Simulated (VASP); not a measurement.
Input of a VASP 6.6.1 run:

The input INCAR:

```
SYSTEM = Ti2Br2ClO2
  PREC = Accurate
  ENCUT = 520
  EDIFF = 1E-6
  ISMEAR = -1
  SIGMA = 0.1
  LREAL = .FALSE.
  LASPH = .TRUE.
  NELM = 150
  ALGO = Normal
  ISIF = 2
  LWAVE = .FALSE.
  LCHARG = .TRUE.
  ISPIN = 2
  MAGMOM = 0.77 0.78 -0.04 -0.04 -0.02 -0.03 -0.01
  LORBIT = 11
  LMAXMIX = 4
  LDAU = .TRUE.
  LDAUTYPE = 2
  LDAUL = 2 -1 -1 -1
  LDAUU = 2.06 0 0 0
  LDAUJ = 0 0 0 0
  LDAUPRINT = 1
  GGA = PE
  LELF = .TRUE.
  LVHAR = .TRUE.
  NBANDS = 42
  LUSENCCL = .FALSE.
```

Contents of KPOINTS:

```
Automatic mesh
0
Gamma
  5 5 2
  0 0.5 0.5
```

File POSCAR:

```
Ti2Br2ClO2
1.0
    3.9390310000      0.0430140000     -0.0627780000
    0.0396070000      3.6914630000      0.0455960000
   -0.1413870000      0.1115260000      9.1757870000
Ti O Br Cl
2 2 2 1
Direct
    0.2358230000      0.7733770000      0.1242920000
    0.7160050000      0.2403570000      0.9024830000
    0.2213450000      0.2614760000      0.9397530000
    0.7718320000      0.7349670000      0.0649460000
    0.2842960000      0.2181600000      0.3494020000
    0.8060630000      0.7909960000      0.6745250000
    0.7604520000      0.7731000000      0.4014690000
```

Potentials or basis: VASP PAW PBE potentials, release 64 (Ti_sv, O, Br, Cl).

The run is started by

```bash
$ cat potpaw_PBE.64/Ti_sv/POTCAR potpaw_PBE.64/O/POTCAR potpaw_PBE.64/Br/POTCAR potpaw_PBE.64/Cl/POTCAR > POTCAR
$ mpirun -np 1 vasp_std > vasp.out
```

Q: What does it give for the site moments?

A: Ti +0.93, +0.89; O -0.03; Br -0.01, -0.02; Cl -0.00 μB.

Q: What does it give for the largest force?

A: 4.126 eV/Å.

Q: Predict the pressure.

A: 1.5 GPa.

Q: What does it give for the net moment?

A: 1.98 μB per cell.

Stress tensor (GPa, compression positive):
```
1.79 0.93 1.09
0.93 0.84 0.67
1.09 0.67 2.01
```

Time and hardware: the PBE+U single point behind this (7 atoms in its input) took 5.9 min (wall time) on one NVIDIA H100 GPU, with one MPI rank of AMD EPYC 7R13 (Zen 3). The host and GPU were shared with other jobs.
